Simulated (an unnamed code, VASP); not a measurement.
# TaAgBr3: VASP beside the unnamed code

INCAR

```
SYSTEM = TaAgBr3
ALGO = Normal
EDIFF = 1E-7
ENCUT = 520
GGA = PE
ISIF = 2
ISMEAR = -1
LASPH = .True.
LCHARG = .False.
LREAL = .False.
LWAVE = .False.
NBANDS = 54
NELM = 100
PREC = Accurate
SIGMA = 0.15
```

The input KPOINTS:

```
k-points
0
Gamma
  4 4 4
  0 0 0
```

Contents of POSCAR:

```
TaAgBr3
1.0
    7.1692070000      0.0000000000      0.0000000000
   -3.5846040000      6.2087220000      0.0000000000
    0.0000000000     -4.1391440000      5.9292340000
Ta Br Ag
2 6 2
Direct
    0.0000000000      0.0000000000      0.0000000000
    0.5000000000      0.0000000000      0.5000000000
    0.8108000000      0.5117000000      0.7530000000
    0.2413000000      0.0521000000      0.7530000000
    0.7009000000      0.9422000000      0.7530000000
    0.7413000000      0.9422000000      0.2530000000
    0.2009000000      0.5117000000      0.2530000000
    0.3108000000      0.0521000000      0.2530000000
    0.2492000000      0.4984000000      0.7476000000
    0.7492000000      0.4984000000      0.2476000000
```

Input for the unnamed code:

```yaml
crystal:
  lattice:
    - [7.169207, 0.0, 0.0]
    - [-3.584604, 6.208722, 0.0]
    - [0.0, -4.139144, 5.929234]
  atoms:
    - { symbol: Ta, position: [0.0, 0.0, 0.0] }
    - { symbol: Ta, position: [0.5, 0.0, 0.5] }
    - { symbol: Br, position: [0.8108, 0.5117, 0.753] }
    - { symbol: Br, position: [0.2413, 0.0521, 0.753] }
    - { symbol: Br, position: [0.7009, 0.9422, 0.753] }
    - { symbol: Br, position: [0.7413, 0.9422, 0.253] }
    - { symbol: Br, position: [0.2009, 0.5117, 0.253] }
    - { symbol: Br, position: [0.3108, 0.0521, 0.253] }
    - { symbol: Ag, position: [0.2492, 0.4984, 0.7476] }
    - { symbol: Ag, position: [0.7492, 0.4984, 0.2476] }
  symmetry: { tolerance: 0.0003 }
kpoints:
  mp_grid: { grid: [4, 4, 4], shift: [0, 0, 0] }
magnetization:
  spin_polarized: false
scf:
  occupations: { method: fermi_dirac, width: 0.15 }
  n_extra_bands: 32
hamiltonian:
  pseudopotentials: { kind: paw }
  xc: pbe
basis:
  ecutwfc: 420
output:
  forces: true
  stress: true
  eigenvalues: true
```

Alike in both runs: task single point; functional PBE; k mesh 4 × 4 × 4; occupations fermi-dirac, width 0.15 eV; no spin polarisation.

```csv
,VASP,unnamed code
version,VASP 6.6.1,unnamed code
potentials or method,"VASP PAW PBE potentials, release 64 (Ta_pv, Br, Ag)",PAW plane waves
plane-wave cutoff (eV),520,420
valence electrons in the cell,86,106
```

VASP gave:

```
gap on the k mesh at the Fermi level (eV)                     : none
pressure (GPa)                                                : 1.8
traceless stress, the component that is largest in VASP (GPa) : -0.27
rms of the force components (eV/Å)                            : 0.432
```

What did the unnamed code give for the same quantities?

gap on the k mesh at the Fermi level (eV): none; pressure (GPa): 1.7; traceless stress, the component that is largest in VASP (GPa): -0.27; rms of the force components (eV/Å): 0.429.

Atom by atom the forces differ by 0.004 eV/Å (rms over components). A gap of «none» marks a metal or a gap that the smearing closes. VASP's potentials hold 86 valence electrons a cell and the unnamed code's 106, so a difference there can come from the potentials and not from the codes. The unnamed code's warnings: structure snapped to symmetry.

Spin-orbit coupling is off throughout.

How long it took:

|  | VASP | unnamed code |
| --- | --- | --- |
| wall time | not given | 11 s |
| run on | 1 core | 1 thread |
| processor | Intel Xeon Platinum 8259CL (Skylake/Cascade Lake) | Intel Xeon 6975P-C (Granite Rapids) |
| launch command | `mpirun -np 1 vasp_std > vasp.out` | `dft run input.yaml --threads 1 --pin off --max-ram 2560MiB --backend cpu --events-out ev --progress --plain --runs-dir out` |

Each run was timed once on a host shared with other jobs, which can slow it. A time includes anything else that the run computed. The unnamed code was a development build. These times show the scale of the cost.
